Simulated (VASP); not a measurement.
Wanted: the native input for a VASP 6.6.1 run.

| Property | Result |
| --- | --- |
| Task | relaxation of the atoms |
| Functional | PBEsol |
| Potentials or basis | VASP PAW PBE potentials, release 64 (C, H) |
| Cutoff | 520 eV |
| k mesh | 6 × 4 × 1 |
| Occupations | fermi-dirac, width 0.05 eV |
| Spin | no spin polarisation |
| Dipole correction | no |
| Further INCAR settings | LREAL = Auto; ALGO = Normal; EDIFF = 1e-06; IBRION = 2; EDIFFG = -0.03; NSW = 100 |

The structure of HC4 lies in POSCAR:

```
HC4
1.0
    1.7769010000     -1.7769010000      0.0000000000
    0.0000000000      0.0000000000      3.5538030000
  -17.1793100000    -17.1793100000      0.0000000000
C H
16 4
Direct
    0.0003030000      0.0036020000      0.5259140000
    0.0005830000      0.9950730000      0.3182620000
    0.9958480000      0.2511860000      0.6811560000
    0.0065290000      0.2386180000      0.4742900000
    0.9993630000      0.0032560000      0.6299860000
    0.0012150000      0.9948820000      0.4207940000
    0.9964790000      0.2408240000      0.5764320000
    0.9992060000      0.2480180000      0.3706890000
    0.4895180000      0.5068380000      0.6792620000
    0.4908490000      0.4988220000      0.4742440000
    0.5027430000      0.7555880000      0.6287620000
    0.4963900000      0.7516000000      0.4221530000
    0.4947960000      0.4995940000      0.5768240000
    0.5085790000      0.5013150000      0.3698360000
    0.4935510000      0.7472960000      0.5247730000
    0.5124330000      0.7519520000      0.3181430000
    0.9971770000      0.1794220000      0.2807170000
    0.9945080000      0.0684380000      0.7183480000
    0.5107750000      0.6926960000      0.7200560000
    0.5063830000      0.5595840000      0.2806400000
```

The input as run:

INCAR

```
PREC = Accurate ; ENCUT = 520
EDIFF = 1E-6 ; ISMEAR = -1
SIGMA = 0.05 ; LREAL = Auto
LASPH = True ; NELM = 100
ALGO = Normal ; ISIF = 2
LWAVE = False ; LCHARG = False
GGA = PS ; IBRION = 2
NSW = 100 ; EDIFFG = -0.03
```

KPOINTS

```
Automatic mesh
0
Gamma
  6 4 1
```

Potentials or basis: VASP PAW PBE potentials, release 64 (C, H).

Command:

```console
$ cat potpaw_PBE.64/C/POTCAR potpaw_PBE.64/H/POTCAR > POTCAR
$ mpirun -np 1 vasp_std > vasp.out
```

It gave:

```yaml
Energy_gained_by_relaxing: 24.4 meV/atom
Ionic_steps: 18
Largest_force_after_relaxing: 0.028 eV/Å
Band_gap_on_the_k_mesh: 2.10 eV
```

Caveat: the k points lie up to 0.44 Å⁻¹ apart; there is no dipole correction, which matters where the two faces differ; the PAW data sets were made with another functional, which shifts forces and pressure a little.

Run time: 67 min on 1 thread of Oxide Virtual Turin-like Processor, on a shared host, peak memory 0.32 GiB.
